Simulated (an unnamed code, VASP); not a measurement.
# One calculation of SnO2, two programs

```xyz
6
Lattice="4.6178 0.0000 0.0000 0.0000 4.6178 0.0000 0.0000 0.0000 3.1041" Properties=species:S:1:pos:R:3 pbc="T T T"
Sn    0.0000    0.0000    0.0000
Sn    2.3089    2.3089    1.5520
O     1.4043    1.4043    0.0000
O     0.9046    3.7132    1.5520
O     3.7132    0.9046    1.5520
O     3.2134    3.2134    0.0000
```

Change from the starting cell: hydrostatic strain -3.0%.

Alike in both runs: task single point; functional r2SCAN; k mesh 6 × 6 × 8; non-collinear spin, spin-orbit coupling.

|  | VASP | unnamed code |
| --- | --- | --- |
| version | VASP 6.6.1 | unnamed code |
| potentials or method | VASP PAW PBE potentials, release 64 (Sn_d, O) | plane waves, PAW |
| plane-wave cutoff (eV) | 520 | 500 |
| occupations | gaussian, width 0.01 eV | fixed |
| valence electrons in the cell | 52 | 52 |

VASP gave:

| Quantity | Value |
| --- | --- |
| pressure (GPa) | 25.6 |
| traceless stress, the component that is largest in VASP (GPa) | 3.90 |
| rms of the force components (eV/Å) | 0.012 |

Question: Estimate the unnamed code's values.

Answer: Pressure (GPa): 24.0; traceless stress, the component that is largest in VASP (GPa): 3.49; rms of the force components (eV/Å): 0.000.

VASP's potentials were made for PBE, not for r2SCAN. Atom by atom the forces differ by 0.012 eV/Å (rms over components).

Cost of the runs:

|  | VASP | unnamed code |
| --- | --- | --- |
| wall time | not given | 8.5 s |
| run on | 4 cores (one MPI rank each) | 2 threads |
| processor | virtual AMD Turin | AMD EPYC 7R13 (Zen 3) |
| GPUs | none | 1 NVIDIA H100 GPU |
| launch command | `mpirun -np 4 vasp_ncl > vasp.out` | not recorded |

Each run was timed once on a host shared with other jobs, which can slow it. A run may also have computed things that aren't shown. The unnamed code was a development build.
